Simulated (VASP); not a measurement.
# Al2Cu: single point with PBEsol

Crystal: Al2Cu.

```
CELL_PARAMETERS angstrom
-2.87665 2.87665 2.46210
2.87665 -2.87665 2.46210
2.87665 2.87665 -2.46210
ATOMIC_POSITIONS crystal
Al 0.15932 0.65932 0.81864
Al 0.65932 0.84068 0.50000
Al 0.84068 0.34068 0.18136
Al 0.34068 0.15932 0.50000
Cu 0.75000 0.75000 0.00000
Cu 0.25000 0.25000 0.00000
```

```json
{
 "Program": "VASP 6.6.1",
 "Task": "single point",
 "Functional": "PBEsol",
 "Potentials or basis": "VASP PAW PBE potentials, release 64 (Al, Cu)",
 "Cutoff": "520 eV",
 "k mesh": "10 × 10 × 10",
 "Occupations": "gaussian, width 0.15 eV",
 "Spin": "no spin polarisation"
}
```

```json
{
 "Pressure": "8.7 GPa",
 "Largest force": "0.180 eV/Å",
 "Band gap on the k mesh": "zero (bands 17 and 18 overlap by 3.99 eV)"
}
```

Forces on the atoms (eV/Å):
```
Al   0.127  0.127  0.000
Al  -0.127  0.127  0.000
Al  -0.127 -0.127  0.000
Al   0.127 -0.127  0.000
Cu   0.000  0.000  0.000
Cu   0.000  0.000  0.000
```

Stress tensor (GPa, compression positive):
```
11.77  0.00  0.00
 0.00 11.77  0.00
 0.00  0.00  2.55
```

Levels at points of the mesh, in eV from the Fermi level:
```csv
k point,band 15,band 16,band 17,band 18,band 19,band 20
"(0.00, 0.00, 0.00)",-1.73,-1.54,-1.54,-1.13,-0.03,0.07
"(0.50, 0.00, 0.00)",-2.72,-2.72,0.45,0.45,3.72,3.72
"(0.50, 0.50, 0.00)",-1.50,-1.27,-1.05,-0.66,1.29,1.85
"(0.50, 0.50, 0.50)",-3.49,-2.17,2.43,2.92,2.92,3.70
```

It took 2.2 min on 1 thread of Intel(R) Xeon(R) Platinum 8559C (Emerald Rapids), with other jobs on the host, peak memory 0.32 GiB.

Caveat: the stress differs along the axes, from 3 to 12 GPa; the PAW data sets were made with another functional, which shifts forces and pressure a little.
